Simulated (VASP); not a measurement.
Here is a VASP 6.6.1 calculation.

The input INCAR:

```
  ALGO = Normal
  DIPOL = 0.5 0.5 0.500
  EDIFF = 1E-6
  ENCUT = 400
  GGA = PE
  GGA_COMPAT = False
  IDIPOL = 3
  ISIF = 2
  ISMEAR = 0
  IVDW = 12
  LASPH = True
  LCHARG = True
  LDIPOL = True
  LELF = True
  LREAL = False
  LVACPOTAV = True
  LVHAR = True
  LWAVE = False
  NBANDS = 20
  NELM = 120
  NELMDL = -8
  PREC = Accurate
  SIGMA = 0.1
```

File KPOINTS:

```
k-points
0
Gamma
  12 12 1
```

Contents of POSCAR:

```
SnSe2
1.0
    3.7530366427      0.0000000000      0.0000000000
   -1.8765183213      3.2502250739      0.0000000000
    0.0000000000      0.0000000000     32.0000000000
Sn Se
1 2
Direct
    0.0000000000      0.0000000000      0.5000000000
    0.3333333333      0.6666666667      0.5538707732
    0.3333333333      0.6666666667      0.4461292268
```

Potentials or basis: VASP PAW PBE potentials, release 64 (Sn_d, Se).

Run with:

```bash
$ cat potpaw_PBE.64/Sn_d/POTCAR potpaw_PBE.64/Se/POTCAR > POTCAR
$ mpirun -np 1 vasp_std > vasp.out
```

Q: What does it give for the dispersion energy per atom?

A: -0.254 eV.

Q: Predict the work function of the upper face.

A: 5.56 eV.

Q: Estimate the work function of the lower face.

A: 5.56 eV.

Forces on the atoms (eV/Å):
```
Sn   0.000  0.000  0.000
Se   0.000  0.000  0.013
Se   0.000  0.000 -0.013
```

Timing: the PBE+D3(BJ) single point behind this (3 atoms in its input) took 1.9 min (wall time) on one MPI rank of AMD EPYC 9R45 (Zen 5). The host was shared with other jobs, which can slow a run.
